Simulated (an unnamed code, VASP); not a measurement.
## Ge2Sb2Te5 in VASP and in the unnamed code

```
Ge Sb Te
1.0
     4.21656    0.00000    0.00000
    -2.10828    3.65165    0.00000
     0.00000    0.00000   21.45514
Ge Sb Te
2 2 5
Direct
  0.00000 0.00000 0.33147
  0.00000 0.00000 0.66853
  0.33333 0.66667 0.11216
  0.66667 0.33333 0.88784
  0.00000 0.00000 0.00000
  0.33333 0.66667 0.79136
  0.66667 0.33333 0.20864
  0.33333 0.66667 0.40975
  0.66667 0.33333 0.59025
```

Alike in both runs: task single point; functional PBE; k mesh 12 × 12 × 2; occupations gaussian, width 0.03 eV; no spin polarisation.

```csv
,VASP,unnamed code
version,VASP 6.6.1,unnamed code
potentials or method,"VASP PAW PBE potentials, release 64 (Ge_d, Sb, Te)","scalar-relativistic, plane waves, PAW"
plane-wave cutoff (eV),520,420
valence electrons in the cell,68,138
```

The unnamed code gave:

* gap on the k mesh at the Fermi level (eV): none
* pressure (GPa): -4.8
* traceless stress, the component that is largest in VASP (GPa): -3.73
* rms of the force components (eV/Å): 0.609

Q: Which values does VASP return?

A: gap on the k mesh at the Fermi level (eV): none; pressure (GPa): -4.8; traceless stress, the component that is largest in VASP (GPa): -3.72; rms of the force components (eV/Å): 0.606.

Atom by atom the forces differ by 0.004 eV/Å (rms over components). A gap of «none» marks a metal or a gap that the smearing closes. With one functional, cell and mesh, what is left measures potentials, basis and numerics. VASP's potentials hold 68 valence electrons a cell and the unnamed code's 138, so a difference there can come from the potentials and not from the codes.

Neither program's run includes spin-orbit coupling.

Time and hardware:

|  | VASP | unnamed code |
| --- | --- | --- |
| wall time | not given | 54 s |
| run on | 1 core | 2 threads |
| processor | AMD EPYC 9755 | Arm Neoverse N1 |
| launch command | `mpirun -np 1 vasp_std > vasp.out` | `dft run input.yaml --threads 2 --pin off --max-ram 4096MiB --backend cpu --events-out ev --progress --plain --runs-dir out` |

Each run was timed once on a host shared with other jobs, which can slow it. A run may also have computed things that aren't shown. The unnamed code was a development build.
